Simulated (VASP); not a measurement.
# SiC: relaxation of cell and atoms with PBE+D3(BJ)

SiC:

```
Si C
1.0
     3.09500    0.00000    0.00000
    -1.54750    2.68035    0.00000
     0.00000    0.00000   15.17000
Si C
6 6
Direct
  0.00000 0.00000 0.12500
  0.00000 0.00000 0.62500
  0.33333 0.66667 0.29170
  0.66667 0.33333 0.79170
  0.33333 0.66667 0.95830
  0.66667 0.33333 0.45830
  0.00000 0.00000 0.00000
  0.00000 0.00000 0.50000
  0.33333 0.66667 0.16670
  0.66667 0.33333 0.66670
  0.33333 0.66667 0.83330
  0.66667 0.33333 0.33330
```

```json
{
 "Program": "VASP 6.6.1",
 "Task": "relaxation of cell and atoms",
 "Functional": "PBE",
 "Dispersion": "D3(BJ)",
 "Potentials or basis": "VASP PAW PBE potentials, release 64 (Si, C)",
 "Cutoff": "600 eV",
 "k mesh": "12 × 12 × 2",
 "Occupations": "gaussian, width 0.02 eV",
 "Spin": "no spin polarisation",
 "Dipole correction": "no",
 "Further INCAR settings": "ALGO = Normal; EDIFF = 1e-07; IBRION = 2; EDIFFG = -0.002; NSW = 100; ISIF = 3"
}
```

The relaxed volume is 10.27 Å³/atom, the relaxed cell is a = 3.072 Å, b = 3.072 Å, c = 15.074 Å, α = 90.00°, β = 90.00°, γ = 120.00° and the space group after relaxing (to 0.1 Å) is P6_3mc (No. 186). The energy gained by relaxing is 3.2 meV/atom. The ionic steps are 9. The pressure after relaxing is 0.0 GPa and the band gap on the k mesh is 2.02 eV (least direct gap 3.12 eV). The dispersion energy per atom is -0.303 eV.

Step by step:
```
step  energy change (eV)  largest force (eV/Å)  pressure (GPa)  volume (Å³)
   1              0.0000                0.1415           -4.50       125.85
   2              0.0029                0.1202            5.02       120.56
   3             -0.0387                0.0268           -0.01       123.21
   4             -0.0387                0.0285            0.08       123.16
   5             -0.0388                0.0146            0.10       123.15
   6             -0.0388                0.0152            0.10       123.15
   7             -0.0388                0.0073           -0.08       123.25
   8             -0.0388                0.0026            0.00       123.21
   9             -0.0388                0.0017           -0.01       123.21
```

Final structure:
```yaml
crystal:
  lattice:
    - [3.07216, 0.00000, 0.00000]
    - [-1.53608, 2.66056, 0.00000]
    - [0.00000, 0.00000, 15.07399]
  atoms:
    - { symbol: Si, position: [0.00000, 0.00000, 0.12503] }
    - { symbol: Si, position: [0.00000, 0.00000, 0.62503] }
    - { symbol: Si, position: [0.33333, 0.66667, 0.29182] }
    - { symbol: Si, position: [0.66667, 0.33333, 0.79182] }
    - { symbol: Si, position: [0.33333, 0.66667, 0.95831] }
    - { symbol: Si, position: [0.66667, 0.33333, 0.45831] }
    - { symbol: C, position: [0.00000, 0.00000, 0.99970] }
    - { symbol: C, position: [0.00000, 0.00000, 0.49970] }
    - { symbol: C, position: [0.33333, 0.66667, 0.16683] }
    - { symbol: C, position: [0.66667, 0.33333, 0.66683] }
    - { symbol: C, position: [0.33333, 0.66667, 0.83332] }
    - { symbol: C, position: [0.66667, 0.33333, 0.33332] }
```

Levels at points of the mesh, in eV from the valence-band top:
```
           k point  band 22  band 23  band 24  band 25  band 26  band 27
(0.00, 0.00, 0.00)    -0.04     0.00     0.00     5.25     5.42     5.83
(0.50, 0.00, 0.00)    -1.79    -1.67    -1.10     2.02     2.22     3.23
(0.00, 0.00, 0.50)    -0.10    -0.10    -0.10     5.31     5.31     6.06
(0.50, 0.00, 0.50)    -1.72    -1.31    -1.31     2.07     2.07     3.45
```

Run time: 20 min on 1 thread of Oxide Virtual Turin-like Processor (shared host), peak memory 0.38 GiB.

A k mesh can miss the band edges. As with any semilocal functional, this PBE gap is likely too small.
